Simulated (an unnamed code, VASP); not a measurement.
Two plane-wave programs on Pt

POSCAR

```
Pt
1.0
    2.8986988966      0.0000000000      0.0000000000
   -1.4493494483      2.5103468823      0.0000000000
    0.0000000000      0.0000000000      4.5525273000
Pt
2
Direct
    0.6666666667      0.3333333333      0.7500000000
    0.3333333333      0.6666666667      0.2500000000
```

File INCAR.step1:

```
SYSTEM = Pt
  PREC = Accurate
  ENCUT = 520
  ISMEAR = 0
  SIGMA = 0.15
  LREAL = .False.
  LASPH = .True.
  NELM = 80
  NBANDS = 17
  GGA = PE
  ALGO = Normal
  EDIFF = 1E-4
  LWAVE = .True.
  LCHARG = .False.
```

File INCAR.step2:

```
SYSTEM = Pt
  PREC = Accurate
  ENCUT = 520
  EDIFF = 1E-6
  ISMEAR = 0
  SIGMA = 0.15
  LREAL = .False.
  LASPH = .True.
  NELM = 80
  ALGO = Normal
  ISIF = 2
  LWAVE = .False.
  LCHARG = .True.
  METAGGA = R2SCAN
  LMIXTAU = .True.
  LELF = .True.
  LVHAR = .True.
  NBANDS = 17
  ISTART = 1
```

Contents of KPOINTS:

```
Automatic mesh
0
Gamma
  18 18 10
  0 0 0
```

Input for the unnamed code:

```yaml
crystal:
  lattice:
    - [2.8986988966, 0.0, 0.0]
    - [-1.4493494483, 2.5103468823, 0.0]
    - [0.0, 0.0, 4.5525273]
  atoms:
    - { symbol: Pt, position: [0.6666666667, 0.3333333333, 0.75] }
    - { symbol: Pt, position: [0.3333333333, 0.6666666667, 0.25] }
basis:
  ecutwfc: 500
kpoints:
  mp_grid: { grid: [18, 18, 10] }
hamiltonian:
  xc: r2scan
scf:
  occupations: { method: gaussian, width: 0.15 }
output:
  forces: true
  stress: true
  eigenvalues: true
```

Change from the starting cell: strain +0.050 along x and y, -0.050 along z, atoms carried along.

Alike in both runs: task single point; functional r2SCAN; k mesh 18 × 18 × 10; occupations gaussian, width 0.15 eV; no spin polarisation.

|  | VASP | unnamed code |
| --- | --- | --- |
| version | VASP 6.6.1 | unnamed code |
| potentials or method | VASP PAW PBE potentials, release 64 (Pt) | scalar-relativistic, plane waves, PAW |
| plane-wave cutoff (eV) | 520 | 500 |
| valence electrons in the cell | 20 | 36 |

The unnamed code gave:

```
gap on the k mesh at the Fermi level (eV)                     : none
pressure (GPa)                                                : -15.2
traceless stress, the component that is largest in VASP (GPa) : 4.76
```

Question: Which values does VASP return?

Answer: gap on the k mesh at the Fermi level (eV): none; pressure (GPa): -14.8; traceless stress, the component that is largest in VASP (GPa): 4.83.

VASP's potentials were made for PBE, not for r2SCAN. A gap of «none» marks a metal or a gap that the smearing closes. VASP's potentials hold 20 valence electrons a cell and the unnamed code's 36, so a difference there can come from the potentials and not from the codes.

Neither program's run includes spin-orbit coupling.

How long it took:

|  | unnamed code | VASP |
| --- | --- | --- |
| wall time | 30 s | not given |
| run on | 1 thread | 1 core |
| processor | Intel Xeon at 2.5 GHz (Skylake/Cascade Lake) | AMD EPYC 9R45 (Zen 5) |
| launch command | `dft run input.yaml --threads 1 --pin off --max-ram 2560MiB --backend cpu --events-out ev --progress --plain --runs-dir out` | `mpirun -np 1 vasp_std > vasp.out` |

Each time is that of a single run on a shared host, so it is rough. A run may also have computed things that aren't shown. The unnamed code was a development build. These times show the scale of the cost.
